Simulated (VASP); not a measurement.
# TiCo (Pm-3m) in VASP: single point with PBEsol

Aim: the single point of TiCo with PBEsol.

Program: VASP 6.6.1. These are calculated values, not measurements. Logs are shortened: lines on timing, memory, paths and dates and some standing lists are left out, and cuts for length are marked.

### Step 1. The cell of the first run

It takes space group Pm-3m (No. 221, cubic). The conventional cell has a = 2.986 Å, b = 2.986 Å, c = 2.986 Å, α = 90.00°, β = 90.00°, γ = 90.00°. Within 3.4 Å of Ti (site symmetry m-3m) lie 8 Co at 2.59 Å and 6 Ti at 2.99 Å. Within 3.4 Å of Co (site symmetry m-3m) lie 8 Ti at 2.59 Å and 6 Co at 2.99 Å.

### Step 2. Single point, PBEsol, collinear spin, ferromagnetic start

INCAR

```
  PREC = Accurate
  ENCUT = 600
  EDIFF = 1E-6
  ISMEAR = -1
  SIGMA = 0.05
  LREAL = F
  LASPH = T
  NELM = 200
  ALGO = Normal
  ISIF = 2
  LWAVE = F
  LCHARG = T
  ISPIN = 2
  MAGMOM = 0 2.5
  LORBIT = 11
  LMAXMIX = 4
  GGA = PS
  LELF = T
  LVHAR = T
  NBANDS = 22
  GGA_COMPAT = F
```

KPOINTS

```
Automatic mesh
0
Gamma
  7 7 7
```

POSCAR

```
TiCo
1.0
    2.9861110000      0.0000000000      0.0000000000
    0.0000000000      2.9861110000      0.0000000000
    0.0000000000      0.0000000000      2.9861110000
Ti Co
1 1
Direct
    0.0000000000      0.0000000000      0.0000000000
    0.5000000000      0.5000000000      0.5000000000
```

Potentials or basis: VASP PAW PBE potentials, release 64 (Ti_sv, Co).

Command:

```console
$ cat potpaw_PBE.64/Ti_sv/POTCAR potpaw_PBE.64/Co/POTCAR > POTCAR
$ mpirun -np 1 vasp_std > vasp.out
```

OUTCAR:

```text
PREC = Accurate
   ENCUT = 600
   EDIFF = 1E-6
   ISMEAR = -1
   LREAL = F
   LASPH = T
   NELM = 200
   ISIF = 2
   ISPIN = 2
   LORBIT = 11
   GGA = PS

 ion  position               nearest neighbor table
   1  0.000  0.000  0.000-   2 2.59   2 2.59   2 2.59   2 2.59   2 2.59   2 2.59   2 2.59   2 2.59

   2  0.500  0.500  0.500-   1 2.59   1 2.59   1 2.59   1 2.59   1 2.59   1 2.59   1 2.59   1 2.59

  LATTYP: Found a simple cubic cell.
 ALAT       =     2.9861110000

  Lattice vectors:

 A1 = (   2.9861110000,   0.0000000000,   0.0000000000)
 A2 = (   0.0000000000,   2.9861110000,   0.0000000000)
 A3 = (   0.0000000000,   0.0000000000,   2.9861110000)

Analysis of symmetry for initial positions (statically):
=====================================================================
 Subroutine PRICEL returns:
 Original cell was already a primitive cell.

 Routine SETGRP: Setting up the symmetry group for a
 simple cubic supercell.

 Subroutine GETGRP returns: Found 48 space group operations
 (whereof 48 operations were pure point group operations)
 out of a pool of 48 trial point group operations.

The static configuration has the point symmetry O_h .

Analysis of symmetry for dynamics (positions and initial velocities):
=====================================================================
 Subroutine PRICEL returns:
 Original cell was already a primitive cell.

 Routine SETGRP: Setting up the symmetry group for a
 simple cubic supercell.

 Subroutine GETGRP returns: Found 48 space group operations
 (whereof 48 operations were pure point group operations)
 out of a pool of 48 trial point group operations.

The dynamic configuration has the point symmetry O_h .

Analysis of structural, dynamic, and magnetic symmetry:
=====================================================================
 Subroutine PRICEL returns:
 Original cell was already a primitive cell.

 Routine SETGRP: Setting up the symmetry group for a
 simple cubic supercell.

 Subroutine GETGRP returns: Found 48 space group operations
 (whereof 48 operations were pure point group operations)
 out of a pool of 48 trial point group operations.

The overall configuration has the point symmetry O_h .

 Subroutine INISYM returns: Found 48 space group operations
 (whereof 48 operations are pure point group operations),
 and found     1 'primitive' translations

----------------------------------------------------------------------------------------

                                     Primitive cell

  volume of cell :      26.6267

  direct lattice vectors                    reciprocal lattice vectors
     2.986111000  0.000000000  0.000000000     0.334883733  0.000000000  0.000000000
     0.000000000  2.986111000  0.000000000     0.000000000  0.334883733  0.000000000
     0.000000000  0.000000000  2.986111000     0.000000000  0.000000000  0.334883733

  length of vectors
     2.986111000  2.986111000  2.986111000     0.334883733  0.334883733  0.334883733

  position of ions in fractional coordinates (direct lattice)
     0.000000000  0.000000000  0.000000000
     0.500000000  0.500000000  0.500000000

  ion indices of the primitive-cell ions
   primitive index   ion index
                 1           1
                 2           2

----------------------------------------------------------------------------------------

 KPOINTS: Automatic mesh

Automatic generation of k-mesh.
 Grid dimensions read from file:
 generate k-points for:    7    7    7

 Generating k-lattice:

  Cartesian coordinates                     Fractional coordinates (reciprocal lattice)
     0.047840533  0.000000000  0.000000000     0.142857143  0.000000000  0.000000000
     0.000000000  0.047840533  0.000000000     0.000000000  0.142857143  0.000000000
     0.000000000  0.000000000  0.047840533     0.000000000  0.000000000  0.142857143

  Length of vectors
     0.047840533  0.047840533  0.047840533

  Shift w.r.t. Gamma in fractional coordinates (k-lattice)
     0.000000000  0.000000000  0.000000000

 Subroutine IBZKPT returns following result:
 ===========================================

 Found     20 irreducible k-points:

 Following reciprocal coordinates:
            Coordinates               Weight
  0.000000  0.000000  0.000000      1.000000
  0.142857  0.000000  0.000000      6.000000
  0.285714  0.000000  0.000000      6.000000
  0.428571  0.000000  0.000000      6.000000
  0.142857  0.142857  0.000000     12.000000
  0.285714  0.142857  0.000000     24.000000
[... 12 lines left out ...]
  0.428571  0.428571  0.285714     24.000000
  0.428571  0.428571  0.428571      8.000000
   k-points           NKPTS =     20   k-points in BZ     NKDIM =     20   number of bands    NBANDS=     22
   number of dos      NEDOS =    301   number of ions     NIONS =      2
   total plane-waves  NPLWV =  13824
   dimension x,y,z NGX =    24 NGY =   24 NGZ =   24
   dimension x,y,z NGXF=    48 NGYF=   48 NGZF=   48
   ions per type =               1   1
   NGX,Y,Z   is equivalent  to a cutoff of  13.36, 13.36, 13.36 a.u.
   NGXF,Y,Z  is equivalent  to a cutoff of  26.72, 26.72, 26.72 a.u.
 SYSTEM =  unknown system
   PREC   = accura    normal or accurate (medium, high low for compatibility)
   ISTART =      0    job   : 0-new  1-cont  2-samecut
   ICHARG =      2    charge: 1-file 2-atom 10-const
   ISPIN  =      2    spin polarized calculation?
   LNONCOLLINEAR =      F non collinear calculations
   LSORBIT =      F    spin-orbit coupling
   LASPH  =      T    aspherical Exc in radial PAW
   ENCUT  =  600.0 eV  44.10 Ry    6.64 a.u.   5.96  5.96  5.96*2*pi/ulx,y,z
   NELM   =    200;   NELMIN=  2; NELMDL= -5     # of ELM steps
   EDIFF  = 0.1E-05   stopping-criterion for ELM
   LREAL  =      F    real-space projection
   EDIFFG = 0.1E-04   stopping-criterion for IOM
   NSW    =      0    number of steps for IOM
   IBRION =     -1    ionic relax: 0-MD 1-quasi-New 2-CG
   NFREE  =      0    steps in history (QN), initial steepest desc. (CG)
   ISIF   =      2    stress and relaxation
   ISYM   =      2    0-nonsym 1-usesym 2-fastsym
   POTIM  = 0.5000    time-step for ionic-motion
   TEBEG  =    0.0;   TEEND  =   0.0 temperature during run
   PSTRESS=    0.0 pullay stress
   NELECT =      21.0000    total number of electrons
   NUPDOWN=      -1.0000    fix difference up-down
   EMIN   =  10.00;   EMAX   =-10.00  energy-range for DOS
   EFERMI =   0.00;   METHOD = LEGACY
   ISMEAR =    -1;   SIGMA  =   0.05  broadening in eV -4-tet -1-fermi 0-gaus
   EFERMI_NEDOS =   21; number of points for ismear=-14 and -15
   IALGO  =     38    algorithm
   IMIX   =      4    mixing-type and parameters
     AMIX     =   0.40;   BMIX     =  1.00
     AMIX_MAG =   1.60;   BMIX_MAG =  1.00
  volume/ion in A,a.u.               =      13.31        89.84
  Fermi-wavevector in a.u.,A,eV,Ry     =   1.512546  2.858298 31.127354  2.287796
  Thomas-Fermi vector in A             =   2.622456
   LORBIT       =     11    0 simple, 1 ext, 2 COOP (PROOUT), +10 PAW based schemes
   GGA     = PS    functional components
   LHFCALC =     F    Hartree Fock is set to
   AEXX    =    0.0000 exact exchange contribution
   IVDW    =     0    specifies the selected vdW correction
   LEPSILON=     F    determine dielectric tensor
   LRPA    =     F    only Hartree local field effects (RPA)
 spin polarized calculation
  energy-cutoff  :      600.00
  volume of cell :       26.63
 maximum number of plane-waves:       904
 NGX is ok and might be reduce to    24

 number of electron      20.9999983 magnetization       0.8034487

 Free energy of the ion-electron system (eV)
  ---------------------------------------------------
  ext. energy  EPLUGINS =         0.00000000
  ---------------------------------------------------
  free energy    TOTEN  =       -16.88758873 eV

  energy without entropy =      -16.87570854  energy(sigma->0) =      -16.88164864

 E-fermi :   9.7567     XC(G=0): -12.7334

 val. band max:        9.7507893057   @ k =   0.4286   0.4286   0.1429
 cond. band min:       9.8062922007   @ k =   0.4286   0.4286   0.4286
 fundamental gap:      0.0555028950
 Fermi energy:         9.7566532856

 spin component 1

 k-point     1 :       0.0000    0.0000    0.0000
  band No.  band energies     occupation
      1     -47.1478      1.00000
      2     -23.3393      1.00000
      3     -23.3393      1.00000
      4     -23.3393      1.00000
      5       2.0642      1.00000
      6       5.6381      1.00000
[... 14 lines left out ...]
     21      29.0286      0.00000
     22      30.6871      0.00000
[... 451 lines left out ...]
 k-point    20 :       0.4286    0.4286    0.4286
  band No.  band energies     occupation
      1     -47.0608      1.00000
      2     -23.5558      1.00000
      3     -23.5553      1.00000
      4     -23.5553      1.00000
      5       6.8385      1.00000
      6       6.9985      1.00000
[... 14 lines left out ...]
     21      21.0560      0.00000
     22      24.4605      0.00000
 Fermi energy:         9.7566532856

 spin component 2

 k-point     1 :       0.0000    0.0000    0.0000
  band No.  band energies     occupation
      1     -47.1669      1.00000
      2     -23.3598      1.00000
      3     -23.3598      1.00000
      4     -23.3598      1.00000
      5       2.0789      1.00000
      6       6.2207      1.00000
[... 14 lines left out ...]
     21      29.1786      0.00000
     22      30.6140      0.00000
[... 452 lines left out ...]
  band No.  band energies     occupation
      1     -47.0794      1.00000
      2     -23.5781      1.00000
      3     -23.5777      1.00000
      4     -23.5777      1.00000
      5       7.2124      1.00000
      6       7.4423      1.00000
[... 14 lines left out ...]
     21      21.1188      0.00000
     22      24.4100      0.00000

------------------------ aborting loop because EDIFF is reached ----------------------------------------

  FORCE on cell =-STRESS in cart. coord.  units (eV):
  Direction    XX          YY          ZZ          XY          YZ          ZX
  --------------------------------------------------------------------------------------
  -------------------------------------------------------------------------------------
  Total       -1.3282256     -1.3282256     -1.3282256     -0.0000000     -0.0000000      0.0000000
  in kB      -79.9216770    -79.9216770    -79.9216770     -0.0000000     -0.0000000      0.0000000
  external PRESSURE =     -79.9216770 kB  Pullay stress =       0.0000000 kB

 VOLUME and BASIS-vectors are now :
 -----------------------------------------------------------------------------
  energy-cutoff  :      600.00
  volume of cell :       26.63
      direct lattice vectors                 reciprocal lattice vectors
     2.986111000  0.000000000  0.000000000     0.334883733  0.000000000  0.000000000
     0.000000000  2.986111000  0.000000000     0.000000000  0.334883733  0.000000000
     0.000000000  0.000000000  2.986111000     0.000000000  0.000000000  0.334883733

 POSITION                                       TOTAL-FORCE (eV/Angst)
 -----------------------------------------------------------------------------------
      0.00000      0.00000      0.00000         0.000000      0.000000      0.000000
      1.49306      1.49306      1.49306         0.000000      0.000000      0.000000
 -----------------------------------------------------------------------------------
    total drift:                                0.000000      0.000000     -0.000000

  FREE ENERGIE OF THE ION-ELECTRON SYSTEM (eV)
  ---------------------------------------------------
  free  energy   TOTEN  =       -16.8875887322 eV

  energy  without entropy=      -16.8757085442  energy(sigma->0) =      -16.88164864

 total charge

# of ion       s       p       d       tot
------------------------------------------
    1        2.248   6.182   1.856  10.286
    2        0.526   0.457   7.306   8.289
--------------------------------------------------
tot          2.775   6.638   9.163  18.576

 magnetization (x)

# of ion       s       p       d       tot
------------------------------------------
    1       -0.002  -0.011  -0.023  -0.037
    2        0.027  -0.001   0.853   0.879
--------------------------------------------------
tot          0.024  -0.012   0.830   0.842
```

It took 24 s on 1 thread of Intel Xeon (Emerald Rapids), shared host; peak memory 0.16 GiB.

Results:

```yaml
Free_energy: -16.8876 eV
Pressure: -8.0 GPa
Net_moment: 0.80 μB per cell
Site_moments: Ti -0.04; Co +0.88 μB
Valence_electrons_inside_the_program's_atomic_spheres: Ti 10.29; Co 8.29
```

Caveat: the cell stands under tension; the PAW data sets were made with another functional, which shifts forces and pressure a little.
